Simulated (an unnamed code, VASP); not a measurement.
Ca3Si in VASP and in the unnamed code

```
CELL_PARAMETERS angstrom
4.83158 0.00000 0.00000
0.00000 4.83158 0.00000
0.00000 0.00000 4.83158
ATOMIC_POSITIONS crystal
Ca 0.00000 0.50000 0.50000
Ca 0.50000 0.00000 0.50000
Ca 0.50000 0.50000 0.00000
Si 0.00000 0.00000 0.00000
```

Alike in both runs: functional PBE; k mesh 10 × 10 × 10; occupations gaussian, width 0.1 eV; no spin polarisation.

The unnamed code relaxed the structure, and its values are those at the end. VASP's run is a single point on that final structure, the one shown.

```csv
,VASP,unnamed code
version,VASP 6.6.1,unnamed code
potentials or method,"VASP PAW PBE potentials, release 64 (Ca_sv, Si)","scalar-relativistic, plane waves, PAW"
plane-wave cutoff (eV),520,420
valence electrons in the cell,34,34
```

```csv
,VASP,unnamed code,unnamed code less VASP
gap on the k mesh at the Fermi level (eV),none,none,-
pressure (GPa),0.1,0.0,-0.06
```

A gap of «none» marks a metal or a gap that the smearing closes. With one functional, cell and mesh, what is left measures potentials, basis and numerics.

How long it took:

|  | VASP | unnamed code |
| --- | --- | --- |
| wall time | not given | 14 s |
| run on | 1 core | 1 thread |
| processor | Intel Xeon 6975P-C (Granite Rapids) | Intel Xeon 6975P-C (Granite Rapids) |
| launch command | `mpirun -np 1 vasp_std > vasp.out` | `dft run input.yaml --threads 1 --pin off --max-ram 2560MiB --backend cpu --events-out ev --progress --plain --runs-dir out` |

Each run was timed once on a shared host, so it is rough. The unnamed code's time covers its whole relaxation, of 3 steps. The unnamed code was a development build. These times show the scale of the cost.
